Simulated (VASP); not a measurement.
# Be (Fm-3m) in VASP: single point with PBE

Aim: the single point of Be with PBE.

Program: VASP 6.6.1. These are calculated values, not measurements. Logs are shortened: lines on timing, memory, paths and dates and some standing lists are left out, and cuts for length are marked.

**1. The cell of the first run**

Symmetry: Fm-3m, No. 225, cubic system. The conventional cell has a = 3.157 Å, b = 3.157 Å, c = 3.157 Å, α = 90.00°, β = 90.00°, γ = 90.00°. Be (site symmetry m-3m) has 12 Be at 2.23 Å within 3.0 Å.

This isn't the form of Be at room conditions, which is hcp.

**2. Single point, PBE**

Contents of INCAR:

```
SYSTEM = Be
ALGO = Normal
EDIFF = 1E-6
ENCUT = 520
GGA = PE
ISIF = 2
ISMEAR = -1
LASPH = .TRUE.
LCHARG = .FALSE.
LREAL = .FALSE.
LWAVE = .FALSE.
NBANDS = 10
NELM = 100
PREC = Accurate
SIGMA = 0.05
```

Contents of KPOINTS:

```
k-points
0
G
  19 19 7
  0 0 0
```

Contents of POSCAR:

```
Be
1.0
    0.0000000000      1.5786285069     -1.5786285069
   -1.5786285069      0.0000000000      1.5786285069
    3.1572570139      3.1572570139      3.1572570139
Be
3
Direct
    0.0000000000      0.0000000000      0.0000000000
    0.3333333330      0.6666666670      0.3333333330
    0.6666666670      0.3333333330      0.6666666670
```

Potentials or basis: VASP PAW PBE potentials, release 64 (Be).

Started as:

```bash
> cat potpaw_PBE.64/Be/POTCAR > POTCAR
> mpirun -np 1 vasp_std > vasp.out
```

OUTCAR:

```text
SYSTEM = Be
   EDIFF = 1E-6
   ENCUT = 520
   GGA = PE
   ISIF = 2
   ISMEAR = -1
   LASPH = .TRUE.
   LREAL = .FALSE.
   NELM = 100
   PREC = Accurate

 ion  position               nearest neighbor table
   1  0.000  0.000  0.000-   2 2.23   3 2.23   3 2.23   2 2.23   3 2.23   2 2.23
   2  0.333  0.667  0.333-   1 2.23   1 2.23   1 2.23   3 2.23   3 2.23   3 2.23
   3  0.667  0.333  0.667-   1 2.23   1 2.23   1 2.23   2 2.23   2 2.23   2 2.23

  LATTYP: Found a hexagonal cell.
 ALAT       =     2.2325178444
 C/A-ratio  =     2.4494897429

  Lattice vectors:

 A1 = (   0.0000000000,   1.5786285069,  -1.5786285069)
 A2 = (  -1.5786285069,   0.0000000000,   1.5786285069)
 A3 = (   3.1572570139,   3.1572570139,   3.1572570139)

Analysis of symmetry for initial positions (statically):
=====================================================================
 Subroutine PRICEL returns following result:

  LATTYP: Found a face centered cubic cell.
 ALAT       =     3.1572570107

  Lattice vectors:

 A1 = (   1.5786285054,   1.5786285054,   0.0000000000)
 A2 = (  -0.0000000015,   1.5786285054,   1.5786285069)
 A3 = (   1.5786285101,   0.0000000032,   1.5786285069)

   3 primitive cells build up your supercell.

 Routine SETGRP: Setting up the symmetry group for a
 hexagonal supercell.

 Subroutine GETGRP returns: Found 12 space group operations
 (whereof 12 operations were pure point group operations)
 out of a pool of 24 trial point group operations.

The static configuration has the point symmetry D_3d.

Analysis of symmetry for dynamics (positions and initial velocities):
=====================================================================
 Subroutine PRICEL returns following result:

  LATTYP: Found a face centered cubic cell.
 ALAT       =     3.1572570107

  Lattice vectors:

 A1 = (   1.5786285054,   1.5786285054,   0.0000000000)
 A2 = (  -0.0000000015,   1.5786285054,   1.5786285069)
 A3 = (   1.5786285101,   0.0000000032,   1.5786285069)

   3 primitive cells build up your supercell.

 Routine SETGRP: Setting up the symmetry group for a
 hexagonal supercell.

 Subroutine GETGRP returns: Found 12 space group operations
 (whereof 12 operations were pure point group operations)
 out of a pool of 24 trial point group operations.

The dynamic configuration has the point symmetry D_3d.

 Subroutine INISYM returns: Found 12 space group operations
 (whereof 12 operations are pure point group operations),
[... 100 lines left out ...]
   ISIF   =      2    stress and relaxation
   ISYM   =      2    0-nonsym 1-usesym 2-fastsym
   POTIM  = 0.5000    time-step for ionic-motion
   TEBEG  =    0.0;   TEEND  =   0.0 temperature during run
   PSTRESS=    0.0 pullay stress
   NELECT =       6.0000    total number of electrons
   NUPDOWN=      -1.0000    fix difference up-down
   EMIN   =  10.00;   EMAX   =-10.00  energy-range for DOS
   EFERMI =   0.00;   METHOD = LEGACY
   ISMEAR =    -1;   SIGMA  =   0.05  broadening in eV -4-tet -1-fermi 0-gaus
   EFERMI_NEDOS =   21; number of points for ismear=-14 and -15
   IALGO  =     38    algorithm
   IMIX   =      4    mixing-type and parameters
     AMIX     =   0.40;   BMIX     =  1.00
     AMIX_MAG =   1.60;   BMIX_MAG =  1.00
  volume/ion in A,a.u.               =       7.87        53.10
  Fermi-wavevector in a.u.,A,eV,Ry     =   1.037039  1.959719 14.632371  1.075449
  Thomas-Fermi vector in A             =   2.171458
   LORBIT       =      0    0 simple, 1 ext, 2 COOP (PROOUT), +10 PAW based schemes
   GGA     = PE    functional components
   LHFCALC =     F    Hartree Fock is set to
   AEXX    =    0.0000 exact exchange contribution
   IVDW    =     0    specifies the selected vdW correction
   LEPSILON=     F    determine dielectric tensor
   LRPA    =     F    only Hartree local field effects (RPA)
 non-spin polarized calculation
  energy-cutoff  :      520.00
  volume of cell :       23.60
 maximum number of plane-waves:       654
 NGX is ok and might be reduce to    18

 number of electron       6.0000000 magnetization

 Free energy of the ion-electron system (eV)
  ---------------------------------------------------
  ext. energy  EPLUGINS =         0.00000000
  ---------------------------------------------------
  free energy    TOTEN  =       -11.06110169 eV

  energy without entropy =      -11.05888121  energy(sigma->0) =      -11.05999145

 E-fermi :   7.5848     XC(G=0): -10.6260

 val. band max:        7.5732045747   @ k =   0.2632   0.2105   0.4286
 cond. band min:       7.5968101697   @ k =   0.3684   0.2632  -0.0000
 fundamental gap:      0.0236055950
 Fermi energy:         7.5847963690

 k-point     1 :       0.0000    0.0000    0.0000
  band No.  band energies     occupation
      1      -4.3170      2.00000
      2      -0.6826      2.00000
      3      -0.6826      2.00000
      4      12.6355      0.00000
      5      12.6355      0.00000
      6      24.4917      0.00000
      7      24.4917      0.00000
      8      24.4917      0.00000
      9      24.4917      0.00000
     10      27.0148      0.00000
[... 287 lines left out ...]
 k-point    24 :       0.3158    0.1053    0.0000
  band No.  band energies     occupation
      1      -0.0752      2.00000
      2       3.4355      2.00000
      3       3.5175      2.00000
      4       9.1089      0.00000
      5      13.1779      0.00000
      6      13.6851      0.00000
      7      14.5950      0.00000
      8      17.4973      0.00000
      9      17.8750      0.00000
     10      20.1967      0.00000

 [... further k-points ...]

------------------------ aborting loop because EDIFF is reached ----------------------------------------

  FORCE on cell =-STRESS in cart. coord.  units (eV):
  Direction    XX          YY          ZZ          XY          YZ          ZX
  --------------------------------------------------------------------------------------
  -------------------------------------------------------------------------------------
  Total        0.0184745      0.0184745      0.0184745      0.0101193      0.0101193      0.0101193
  in kB        1.2539818      1.2539818      1.2539818      0.6868612      0.6868612      0.6868612
  external PRESSURE =       1.2539818 kB  Pullay stress =       0.0000000 kB

 VOLUME and BASIS-vectors are now :
 -----------------------------------------------------------------------------
  energy-cutoff  :      520.00
  volume of cell :       23.60
      direct lattice vectors                 reciprocal lattice vectors
     0.000000000  1.578628507 -1.578628507    -0.211153753  0.422307505 -0.211153753
    -1.578628507  0.000000000  1.578628507    -0.422307505  0.211153753  0.211153753
     3.157257014  3.157257014  3.157257014     0.105576876  0.105576876  0.105576876

 POSITION                                       TOTAL-FORCE (eV/Angst)
 -----------------------------------------------------------------------------------
      0.00000      0.00000      0.00000        -0.000000     -0.000000     -0.000000
     -0.00000      1.57863      1.57863        -0.000000     -0.000000     -0.000000
      1.57863      3.15726      1.57863         0.000000      0.000000      0.000000
 -----------------------------------------------------------------------------------
    total drift:                               -0.000000     -0.000000      0.000000

  FREE ENERGIE OF THE ION-ELECTRON SYSTEM (eV)
  ---------------------------------------------------
  free  energy   TOTEN  =       -11.0611016918 eV

  energy  without entropy=      -11.0588812092  energy(sigma->0) =      -11.05999145
```

Wall time 17 s (1 thread of Intel Xeon 8481C, shared host); peak memory 0.17 GiB.

What came out:

```yaml
Free_energy: -11.0611 eV
Pressure: 0.1 GPa
Band_gap_on_the_k_mesh: zero (bands 3 and 4 overlap by 0.89 eV)
```

Levels at points of the mesh, in eV from the Fermi level:
| k point | band 1 | band 2 | band 3 | band 4 | band 5 | band 6 | band 7 |
| --- | --- | --- | --- | --- | --- | --- | --- |
| (0.00, 0.00, 0.00) | -11.90 | -8.27 | -8.27 | 5.05 | 5.05 | 16.91 | 16.91 |

The gap in the log of VASP goes by the Fermi energy; the results here count the filled bands.